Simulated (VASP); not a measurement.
TmN:

```xyz
2
Lattice="0.0000 2.4045 2.4045 2.4045 0.0000 2.4045 2.4045 2.4045 0.0000" Properties=species:S:1:pos:R:3 pbc="T T T"
Tm    2.4045    2.4045    2.4045
N     0.0000    0.0000    0.0000
```

Base run:

```yaml
Program: VASP 6.6.1
Functional: PBEsol
Potentials_or_basis: VASP PAW PBE potentials, release 64 (Tm, N)
Cutoff: 600 eV
k_mesh: 7 × 7 × 7
Occupations: gaussian, width 0.05 eV
Spin: collinear spin, ferromagnetic start
Starting_moments: "[1.78, 0.16] μB"
Hubbard_terms: Tm f U = 4.0 eV, J = 0.5 eV
```

Its results: pressure -5.1 GPa; net moment 1.98 μB per cell; site moments Tm +1.80; N +0.11 μB.

Q: The run is repeated on the same cell with these changes: moments at the start from [1.78, 0.16] to [2.0, 0.0]. What comes out?

A: Pressure -3.6 GPa; net moment 1.91 μB per cell; site moments Tm +1.71; N +0.12 μB.

Caveats: the magnetic or orbital state may not be the lowest; the cell stands under tension; the PAW data sets were made with another functional, which shifts forces and pressure a little.

Run times: of two timed runs behind this (PBEsol+U single point; inputs of 2 atoms), the shorter took 2.3 min of wall time and the longer 3 min, on one MPI rank of Intel Xeon 8481C. Launch command: `mpirun -np 1 vasp_std > vasp.out`. The hosts were shared with other jobs.
